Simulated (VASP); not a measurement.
# CuNi4P2Pd9 in VASP: a series of runs

Runs on CuNi4P2Pd9. Level: PBE. Tasks: single point.

Program: VASP 6.6.1. These are calculated values, not measurements. Logs are shortened: lines on timing, memory, paths and dates and some standing lists are left out, and cuts for length are marked.

## (1) The cell of the first run

The cell holds a disordered packing, 16 atoms: a = 6.101 Å, b = 6.401 Å, c = 5.973 Å, α = 86.70°, β = 88.82°, γ = 88.13°.

## (2) Single point, PBE

INCAR reads:

```
SYSTEM = CuNi4P2Pd9
  PREC = Accurate
  ENCUT = 520
  EDIFF = 1E-7
  ISMEAR = -1
  SIGMA = 0.2068
  LREAL = Auto
  LASPH = .TRUE.
  NELM = 80
  ALGO = Normal
  ISIF = 2
  LWAVE = .FALSE.
  LCHARG = .FALSE.
  GGA = PE
  NBANDS = 90
  ISYM = 0
```

KPOINTS reads:

```
Automatic mesh
0
Gamma
  1 1 1
  0.25 0.25 0.25
```

POSCAR reads:

```
CuNi4P2Pd9
1.0
    6.1000500000      0.1012340000      0.0604580000
    0.1012340000      6.3978840000      0.1773740000
    0.0604580000      0.1773740000      5.9702840000
Pd Ni P Cu
9 4 2 1
Direct
    0.5832728016      0.1171856074      0.6181742465
    0.4642313746      0.5651660052      0.2506763069
    0.1930232347      0.2629306986      0.4009740795
    0.7653462217      0.8582969630      0.9200758511
    0.2285468975      0.8964328005      0.2867117611
    0.2966762037      0.2684676256      0.8763153266
    0.5457219469      0.5666137467      0.7006064026
    0.8779068231      0.4393632090      0.9334577550
    0.0672780538     -0.0302061603      0.6718779694
    0.7023797739      0.2032062574      0.2046028324
    0.0232013485      0.1256562000      0.0775899689
    0.1667792884      0.5903294157      0.6354095999
    0.8323831424      0.4141481934      0.5211441630
    0.4050474154      0.9140195083      0.8525863003
   -0.0210936052      0.5701732318      0.2667989279
    0.7335472438      0.7940801074      0.3337561556
```

Potentials or basis: VASP PAW PBE potentials, release 64 (Pd, Ni, P, Cu).

Run with:

```console
> cat potpaw_PBE.64/Pd/POTCAR potpaw_PBE.64/Ni/POTCAR potpaw_PBE.64/P/POTCAR potpaw_PBE.64/Cu/POTCAR > POTCAR
> mpirun -np 1 vasp_std > vasp.out
```

OUTCAR:

```text
SYSTEM = CuNi4P2Pd9
   PREC = Accurate
   ENCUT = 520
   EDIFF = 1E-7
   ISMEAR = -1
   LREAL = Auto
   LASPH = .TRUE.
   NELM = 80
   ISIF = 2
   GGA = PE
   ISYM = 0

 ion  position               nearest neighbor table
   1  0.583  0.117  0.618-  14 2.16  13 2.51   6 2.51  10 2.59   4 2.62   3 2.84  16 2.87   7 2.95
                             9 3.09   9 3.32   5 3.36
   2  0.464  0.565  0.251-  16 2.32   5 2.54   3 2.69  10 2.72   7 2.74  13 2.90  12 2.91  15 2.96
                            15 3.14  14 3.18   6 3.22   4 3.23   8 3.23   7 3.31
   3  0.193  0.263  0.401-  15 2.43  11 2.43   5 2.48  13 2.48   9 2.53  12 2.59   2 2.69   1 2.84
                             6 2.92   6 3.18
   4  0.765  0.858  0.920-  14 2.26   9 2.44  16 2.49  11 2.59   1 2.62   7 2.74   8 2.74  10 2.87
                            15 2.98   2 3.23
   5  0.229  0.896  0.287-  11 2.24   3 2.48   2 2.54   9 2.55  15 2.63  14 2.79  12 2.80  16 3.11
                             6 3.35   1 3.36
   6  0.297  0.268  0.876-  11 2.23  14 2.35   1 2.51  12 2.56   7 2.64   9 2.76   8 2.77   3 2.92
                             3 3.18  10 3.19   2 3.22   5 3.35
   7  0.546  0.567  0.701-  13 2.26  12 2.35  14 2.57   8 2.57   6 2.64   4 2.74   2 2.74  16 2.81
                             1 2.95   2 3.31
   8  0.878  0.439  0.933-  11 2.30  15 2.31  10 2.41  13 2.50   7 2.57  12 2.64   4 2.74   6 2.77
                             2 3.23
   9  0.067  0.970  0.672-  14 2.35   4 2.44  12 2.51   3 2.53   5 2.55  11 2.68   6 2.76   1 3.09
                            13 3.23   1 3.32
  10  0.702  0.203  0.205-  11 2.14   8 2.41  13 2.54   1 2.59  16 2.69   2 2.72   4 2.87  15 2.98
                             6 3.19
  11  0.023  0.126  0.078-  10 2.14   6 2.23   5 2.24   8 2.30   3 2.43   4 2.59   9 2.68  14 2.99

  12  0.167  0.590  0.635-   7 2.35  13 2.49   9 2.51  15 2.51   6 2.56   3 2.59   8 2.64   5 2.80
                             2 2.91  14 2.94
  13  0.832  0.414  0.521-  15 1.98   7 2.26   3 2.48  12 2.49   8 2.50   1 2.51  10 2.54  16 2.67
                             2 2.90   9 3.23
  14  0.405  0.914  0.853-   1 2.16   4 2.26   9 2.35   6 2.35   7 2.57   5 2.79  12 2.94  11 2.99
                             2 3.18
  15  0.979  0.570  0.267-  13 1.98  16 2.09   8 2.31   3 2.43  12 2.51   5 2.63   2 2.96  10 2.98
                             4 2.98   2 3.14
  16  0.734  0.794  0.334-  15 2.09   2 2.32   4 2.49  13 2.67  10 2.69   7 2.81   1 2.87   5 3.11

IMPORTANT INFORMATION: All symmetrisations will be switched off!
NOSYMM: (Re-)initialisation of all symmetry stuff for point group C_1.

----------------------------------------------------------------------------------------

                                     Primitive cell

  volume of cell :     232.7304

  direct lattice vectors                    reciprocal lattice vectors
     6.100050000  0.101234000  0.060458000     0.163991124 -0.002550900 -0.001584868
     0.101234000  6.397884000  0.177374000    -0.002550900  0.156470203 -0.004622816
     0.060458000  0.177374000  5.970284000    -0.001584868 -0.004622816  0.167649610

  length of vectors
     6.101189515  6.401142830  5.973224234     0.164018620  0.156559260  0.167720822

  position of ions in fractional coordinates (direct lattice)
     0.583272802  0.117185607  0.618174246
     0.464231375  0.565166005  0.250676307
     0.193023235  0.262930699  0.400974080
     0.765346222  0.858296963  0.920075851
     0.228546898  0.896432801  0.286711761
     0.296676204  0.268467626  0.876315327
[... 8 lines left out ...]
     0.978906395  0.570173232  0.266798928
     0.733547244  0.794080107  0.333756156

  ion indices of the primitive-cell ions
   primitive index   ion index
                 1           1
                 2           2
                 3           3
                 4           4
                 5           5
                 6           6
[... 8 lines left out ...]
                15          15
                16          16

----------------------------------------------------------------------------------------

 KPOINTS: Automatic mesh

Automatic generation of k-mesh.
 Grid dimensions read from file:
 generate k-points for:    1    1    1

 Generating k-lattice:

  Cartesian coordinates                     Fractional coordinates (reciprocal lattice)
     0.163991124 -0.002550900 -0.001584868     1.000000000 -0.000000000 -0.000000000
    -0.002550900  0.156470203 -0.004622816    -0.000000000  1.000000000  0.000000000
    -0.001584868 -0.004622816  0.167649610     0.000000000  0.000000000  1.000000000

  Length of vectors
     0.164018620  0.156559260  0.167720822

  Shift w.r.t. Gamma in fractional coordinates (k-lattice)
     0.250000000  0.250000000  0.250000000

 Subroutine IBZKPT returns following result:
 ===========================================

 Found      1 irreducible k-points:

 Following reciprocal coordinates:
            Coordinates               Weight
  0.250000  0.250000  0.250000      2.000000
   k-points           NKPTS =      1   k-points in BZ     NKDIM =      1   number of bands    NBANDS=     90
   number of dos      NEDOS =    301   number of ions     NIONS =     16
   total plane-waves  NPLWV = 110592
   dimension x,y,z NGX =    48 NGY =   48 NGZ =   48
   dimension x,y,z NGXF=    96 NGYF=   96 NGZF=   96
   ions per type =               9   4   2   1
   NGX,Y,Z   is equivalent  to a cutoff of  13.08, 12.47, 13.36 a.u.
   NGXF,Y,Z  is equivalent  to a cutoff of  26.16, 24.93, 26.72 a.u.
 SYSTEM =  CuNi4P2Pd9
   PREC   = accura    normal or accurate (medium, high low for compatibility)
   ISTART =      0    job   : 0-new  1-cont  2-samecut
   ICHARG =      2    charge: 1-file 2-atom 10-const
   ISPIN  =      1    spin polarized calculation?
   LNONCOLLINEAR =      F non collinear calculations
   LSORBIT =      F    spin-orbit coupling
   LASPH  =      T    aspherical Exc in radial PAW
   ENCUT  =  520.0 eV  38.22 Ry    6.18 a.u.  11.34 11.90 11.11*2*pi/ulx,y,z
   NELM   =     80;   NELMIN=  2; NELMDL= -5     # of ELM steps
   EDIFF  = 0.1E-06   stopping-criterion for ELM
   LREAL  =      T    real-space projection
   EDIFFG = 0.1E-05   stopping-criterion for IOM
   NSW    =      0    number of steps for IOM
   IBRION =     -1    ionic relax: 0-MD 1-quasi-New 2-CG
   NFREE  =      0    steps in history (QN), initial steepest desc. (CG)
   ISIF   =      2    stress and relaxation
   ISYM   =      0    0-nonsym 1-usesym 2-fastsym
   POTIM  = 0.5000    time-step for ionic-motion
   TEBEG  =    0.0;   TEEND  =   0.0 temperature during run
   PSTRESS=    0.0 pullay stress
   NELECT =     151.0000    total number of electrons
   NUPDOWN=      -1.0000    fix difference up-down
   EMIN   =  10.00;   EMAX   =-10.00  energy-range for DOS
   EFERMI =   0.00;   METHOD = LEGACY
   ISMEAR =    -1;   SIGMA  =   0.21  broadening in eV -4-tet -1-fermi 0-gaus
   EFERMI_NEDOS =   21; number of points for ismear=-14 and -15
   IALGO  =     38    algorithm
   IMIX   =      4    mixing-type and parameters
     AMIX     =   0.40;   BMIX     =  1.00
     AMIX_MAG =   1.60;   BMIX_MAG =  1.00
  volume/ion in A,a.u.               =      14.55        98.16
  Fermi-wavevector in a.u.,A,eV,Ry     =   1.417260  2.678232 27.329002  2.008625
  Thomas-Fermi vector in A             =   2.538508
   LORBIT       =      0    0 simple, 1 ext, 2 COOP (PROOUT), +10 PAW based schemes
   GGA     = PE    functional components
   LHFCALC =     F    Hartree Fock is set to
   AEXX    =    0.0000 exact exchange contribution
   IVDW    =     0    specifies the selected vdW correction
   LEPSILON=     F    determine dielectric tensor
   LRPA    =     F    only Hartree local field effects (RPA)
 non-spin polarized calculation
  energy-cutoff  :      520.00
  volume of cell :      232.73
 maximum number of plane-waves:      6273
 NGX is ok and might be reduce to    48
   NGX = 23   NGY = 23   NGZ = 23

 number of electron     151.0000022 magnetization

 Free energy of the ion-electron system (eV)
  ---------------------------------------------------
  ext. energy  EPLUGINS =         0.00000000
  ---------------------------------------------------
  free energy    TOTEN  =       -79.85253032 eV

  energy without entropy =      -77.63866781  energy(sigma->0) =      -78.74559907

 E-fermi :   8.8341     XC(G=0): -12.3810

 val. band max:        8.7359998140   @ k =   0.2500   0.2500   0.2500
 cond. band min:       8.8367269001   @ k =   0.2500   0.2500   0.2500
 fundamental gap:      0.1007270861
 Fermi energy:         8.8341063013

 k-point     1 :       0.2500    0.2500    0.2500
  band No.  band energies     occupation
      1      -3.1817      2.00000
      2      -2.9134      2.00000
      3       2.1656      2.00000
      4       2.3328      2.00000
      5       2.6573      2.00000
      6       2.8090      2.00000
[... 79 lines left out ...]
     86      12.3089      0.00000
     87      12.9685      0.00000
 [bands above 87 left out]

------------------------ aborting loop because EDIFF is reached ----------------------------------------

  FORCE on cell =-STRESS in cart. coord.  units (eV):
  Direction    XX          YY          ZZ          XY          YZ          ZX
  --------------------------------------------------------------------------------------
  -------------------------------------------------------------------------------------
  Total       24.5256683     20.8941165     15.7602420     -2.8958305     -5.2949931    -10.6588855
  in kB      168.8411427    143.8405859    108.4976454    -19.9356580    -36.4521235    -73.3785674
  external PRESSURE =     140.3931247 kB  Pullay stress =       0.0000000 kB

 VOLUME and BASIS-vectors are now :
 -----------------------------------------------------------------------------
  energy-cutoff  :      520.00
  volume of cell :      232.73
      direct lattice vectors                 reciprocal lattice vectors
     6.100050000  0.101234000  0.060458000     0.163991124 -0.002550900 -0.001584868
     0.101234000  6.397884000  0.177374000    -0.002550900  0.156470203 -0.004622816
     0.060458000  0.177374000  5.970284000    -0.001584868 -0.004622816  0.167649610

 POSITION                                       TOTAL-FORCE (eV/Angst)
 -----------------------------------------------------------------------------------
      3.60723      0.91844      3.74673         1.373917      0.439161     -2.721051
      2.90420      3.70733      1.62492        -0.276821     -1.972003     -1.301639
      1.22831      1.77286      2.45224         1.089905      2.041762     -0.031275
      4.81117      5.73196      5.69162        -0.632737     -0.569298      1.637346
      1.50223      5.80926      1.88457         1.142241     -2.886758     -0.581101
      1.88990      1.90309      5.29741         0.942138      1.301958      0.905687
[... 8 lines left out ...]
      6.04523      3.79432      1.75318         3.028866      0.405085     -1.690020
      4.57524      5.21389      2.17782         0.185398      2.745295      1.856307
 -----------------------------------------------------------------------------------
    total drift:                                0.007310      0.001248     -0.008604

  FREE ENERGIE OF THE ION-ELECTRON SYSTEM (eV)
  ---------------------------------------------------
  free  energy   TOTEN  =       -79.8525303223 eV

  energy  without entropy=      -77.6386678079  energy(sigma->0) =      -78.74559907
```

Run time: 2.3 min. Hardware: 1 thread of Intel Xeon Platinum 8488C (Sapphire Rapids), shared host; peak memory 0.33 GiB.

Results:

- Free energy: -79.8525 eV
- Pressure: 14.0 GPa
- Largest force: 3.492 eV/Å
- Band gap on the k mesh: zero (an odd number of electrons rules out a gap without spin polarisation)

Forces in eV/Å, atoms in the order of the input:
```
Pd   1.374  0.439 -2.721
Pd  -0.277 -1.972 -1.302
Pd   1.090  2.042 -0.031
Pd  -0.633 -0.569  1.637
Pd   1.142 -2.887 -0.581
Pd   0.942  1.302  0.906
Pd  -1.319  1.873  1.109
Pd   0.474  1.479 -0.377
Pd   0.243  0.071  0.560
Ni  -2.114 -0.430  1.003
Ni  -1.547 -1.543 -0.280
Ni  -1.063  0.566 -1.104
Ni  -0.029 -1.932  0.004
P   -1.497 -1.588  1.009
P    3.029  0.405 -1.690
Cu   0.185  2.745  1.856
```

Caveat: the k points lie up to 1.05 Å⁻¹ apart, too coarse for converged energies and pressures of a metal; the atoms stand as in a frame of molecular dynamics.

[end of part 1 of 2]

The gap in the log of VASP goes by the Fermi energy; the results here count the filled bands.